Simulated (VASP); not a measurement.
Write the native input for VASP 6.6.1 that does the following.

```yaml
Task: single point
Functional: r2SCAN
Potentials_or_basis: VASP PAW PBE potentials, release 64 (Pb_d, O)
Cutoff: 660 eV
k_mesh: 6 × 6 × 4
Occupations: fermi-dirac, width 0.02 eV
Spin: no spin polarisation
Dipole_correction: no
Further_INCAR_settings: ALGO = Normal; EDIFF = 1e-06; NBANDS = 28
```

Crystal: PbO.

```xyz
4
Lattice="3.5665 0.0000 0.0000 -1.7832 3.0886 0.0000 0.0000 0.0000 6.4701" Properties=species:S:1:pos:R:3 pbc="T T T"
Pb    0.0000    0.0000    0.0000
Pb    0.0000    0.0000    3.2351
O     0.0000    2.0591    1.6175
O     1.7832    1.0295    4.8526
```

These files were run (other wordings do the same):

POSCAR

```
PbO
1.0
    3.5664584724      0.0000000000      0.0000000000
   -1.7832292362      3.0886436387      0.0000000000
    0.0000000000      0.0000000000      6.4701096501
Pb O
2 2
Direct
    0.0000000000      0.0000000000      0.0000000000
    0.0000000000      0.0000000000      0.5000000000
    0.3333333333      0.6666666667      0.2500000000
    0.6666666667      0.3333333333      0.7500000000
```

INCAR.step1

```
PREC = Accurate ; ENCUT = 660
ISMEAR = -1 ; SIGMA = 0.02
LREAL = False ; LASPH = True
NELM = 120 ; NBANDS = 28
GGA = PE ; ALGO = Normal
EDIFF = 1E-5 ; LWAVE = True
LCHARG = False ; GGA_COMPAT = False
```

INCAR.step2

```
PREC = Accurate ; ENCUT = 660
EDIFF = 1E-6 ; ISMEAR = -1
SIGMA = 0.02 ; LREAL = False
LASPH = True ; NELM = 120
ALGO = Normal ; ISIF = 2
LWAVE = False ; LCHARG = True
METAGGA = R2SCAN ; LMIXTAU = True
LELF = True ; LVHAR = True
NBANDS = 28 ; ISTART = 1
GGA_COMPAT = False
```

KPOINTS

```
regular mesh
0
Gamma
  6 6 4
```

Potentials or basis: VASP PAW PBE potentials, release 64 (Pb_d, O).

Run with:

```sh
$ cat potpaw_PBE.64/Pb_d/POTCAR potpaw_PBE.64/O/POTCAR > POTCAR
$ cp INCAR.step1 INCAR
$ mpirun -np 1 vasp_std > vasp.out
$ cp INCAR.step2 INCAR
$ mpirun -np 1 vasp_std > vasp.out
```

Results of the run:

```json
{
 "Pressure": "0.1 GPa",
 "Band gap on the k mesh": "0.07 eV (least direct gap 0.37 eV)"
}
```

Caveat: the PAW data sets were made with another functional, which shifts forces and pressure a little; spin-orbit coupling is left out, which moves the levels of the heavy elements.

Wall time 4.7 min on 1 thread of Intel Xeon 8481C (shared host), peak memory 0.25 GiB.
